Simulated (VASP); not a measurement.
Here is a VASP 6.6.1 calculation.

INCAR

```
SYSTEM = AlAs
PREC     = Accurate       ! precision mode
ENCUT    = 400            ! plane-wave cutoff, eV
EDIFF    = 1E-6           ! SCF threshold, eV
ISMEAR   = 0              ! smearing method
SIGMA    = 0.02           ! smearing width, eV
LREAL    = .False.        ! projectors in reciprocal space
LASPH    = .True.         ! aspherical terms in the spheres
NELM     = 120            ! most SCF steps
ALGO     = Normal         ! electronic algorithm
ISIF     = 2              ! what is computed and relaxed
LWAVE    = .False.        ! write WAVECAR
LCHARG   = .False.        ! write CHGCAR
LDIPOL   = .True.       
IDIPOL   = 3            
DIPOL    = 0.5 0.5 0.500
GGA      = PE             ! functional
IVDW     = 12             ! dispersion correction
NBANDS   = 11             ! bands
GGA_COMPAT= .False.      
NELMDL   = -8
```

The input KPOINTS:

```
Automatic mesh
0
Gamma
  9 9 1
  0 0 0
```

The input POSCAR:

```
AlAs
1.0
    4.1250000000      0.0000000000      0.0000000000
   -2.0625000000      3.5723547906      0.0000000000
    0.0000000000      0.0000000000     28.0000000000
Al As
1 1
Direct
    0.3333333333      0.6666666667      0.5178571429
    0.6666666667      0.3333333333      0.4821428571
```

Potentials or basis: VASP PAW PBE potentials, release 64 (Al, As).

The run is started by

```bash
$ cat potpaw_PBE.64/Al/POTCAR potpaw_PBE.64/As/POTCAR > POTCAR
$ mpirun -np 1 vasp_std > vasp.out
```

Estimate the dispersion energy per atom.

-0.124 eV.

Predict the largest force.

1.867 eV/Å.

Forces in eV/Å, atoms in the order of the input:
```
Al   0.000  0.000 -1.867
As   0.000  0.000  1.867
```

The PBE+D3(BJ) single point behind this (2 atoms in its input) took 2.1 min of wall time on one MPI rank of Intel Xeon 8481C. The host was shared with other jobs, which can slow a run.
